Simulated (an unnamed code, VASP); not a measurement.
# One calculation of Zn, two programs

The input INCAR:

```
PREC = Accurate
ENCUT = 520
EDIFF = 1E-6
ISMEAR = 0
SIGMA = 0.1
LREAL = F
LASPH = T
NELM = 80
ALGO = Normal
ISIF = 2
LWAVE = F
LCHARG = F
GGA = PE
NBANDS = 19
```

File KPOINTS:

```
Automatic mesh
0
Gamma
  6 4 6
```

POSCAR

```
Zn
1.0
    3.2755188442      0.0000000000      0.0000000000
    0.0000000000      5.2771448746      0.0000000000
   -1.6312370662      0.0000000000      2.9020513307
Zn
2
Direct
    0.6515596900      0.2500000000      0.8042281600
    0.3484403100      0.7500000000      0.1957718400
```

Input for the unnamed code:

```yaml
crystal:
  lattice:
    - [3.2755188442, 0.0, 0.0]
    - [0.0, 5.2771448746, 0.0]
    - [-1.6312370662, 0.0, 2.9020513307]
  atoms:
    - { symbol: Zn, position: [0.65155969, 0.25, 0.80422816] }
    - { symbol: Zn, position: [0.34844031, 0.75, 0.19577184] }
basis:
  ecutwfc: 420
kpoints:
  mp_grid: { grid: [6, 4, 6] }
hamiltonian:
  xc: pbe
scf:
  occupations: { method: gaussian, width: 0.1 }
output:
  forces: true
  stress: true
  eigenvalues: true
```

Alike in both runs: task single point; functional PBE; k mesh 6 × 4 × 6; occupations gaussian, width 0.1 eV; no spin polarisation.

```csv
,VASP,unnamed code
version,VASP 6.6.1,unnamed code
potentials or method,"VASP PAW PBE potentials, release 64 (Zn)","scalar-relativistic, plane waves, PAW"
plane-wave cutoff (eV),520,420
valence electrons in the cell,24,24
```

```csv
,VASP,unnamed code,unnamed code less VASP
gap on the k mesh at the Fermi level (eV),none,none,-
pressure (GPa),-6.8,-6.8,0.00
"traceless stress, the component that is largest in VASP (GPa)",-1.22,-1.22,+0.003
rms of the force components (eV/Å),0.011,0.011,+0.0001
```

Atom by atom the forces differ by 0.000 eV/Å (rms over components). A gap of «none» marks a metal or a gap that the smearing closes.

The k mesh is coarse, so the values compare programs but aren't converged.

Time and hardware:

|  | unnamed code | VASP |
| --- | --- | --- |
| wall time | 1.3 s | not given |
| run on | 1 thread | 1 core |
| processor | not recorded | AMD EPYC 9R45 (Zen 5) |
| launch command | `dft run input.yaml --threads 1 --pin off --max-ram 1331MiB --backend cpu --events-out ev --progress --plain --runs-dir out` | `mpirun -np 1 vasp_std > vasp.out` |

Each run was timed once on a shared host, so it is rough. A run may also have computed things that aren't shown. The unnamed code was a development build. These times show the scale of the cost.
